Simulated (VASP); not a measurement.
Wanted: the native input for a VASP 6.6.1 run.

```yaml
Task: single point
Functional: PBEsol
Potentials_or_basis: VASP PAW PBE potentials, release 64 (Ra_sv, S)
Cutoff: 520 eV
k_mesh: 4 × 4 × 4
Occupations: gaussian, width 0.1 eV
Spin: no spin polarisation
Dipole_correction: no
Further_INCAR_settings: ALGO = Fast; EDIFF = 1e-07; NBANDS = 15
```

The structure of RaS lies in POSCAR:

```
RaS
1.0
    4.0314133962      0.0000000000      0.0000000000
    0.0000000000      4.0314133962      0.0000000000
    0.0000000000      0.0000000000      4.0314133962
Ra S
1 1
Direct
    0.0000000000      0.0000000000      0.0000000000
    0.5000000000      0.5000000000      0.5000000000
```

One way to write it, as run:

INCAR

```
ALGO = Fast ; EDIFF = 1E-7
ENCUT = 520 ; GGA = PS
ISIF = 2 ; ISMEAR = 0
LASPH = T ; LCHARG = F
LREAL = F ; LWAVE = F
NBANDS = 15 ; NELM = 60
PREC = Accurate ; SIGMA = 0.1
```

KPOINTS

```
k-points
0
Gamma
  4 4 4
```

Potentials or basis: VASP PAW PBE potentials, release 64 (Ra_sv, S).

Launch:

```console
$ cat potpaw_PBE.64/Ra_sv/POTCAR potpaw_PBE.64/S/POTCAR > POTCAR
$ mpirun -np 1 vasp_std > vasp.out
```

It gave:

The pressure is -4.4 GPa and the band gap on the k mesh is 1.90 eV.

Caveat: the cell stands under tension; the PAW data sets were made with another functional, which shifts forces and pressure a little; spin-orbit coupling is left out, which moves the levels of the heavy elements.

Wall time 41 s on 1 thread of AMD EPYC 7571, on a shared host, peak memory 0.14 GiB.
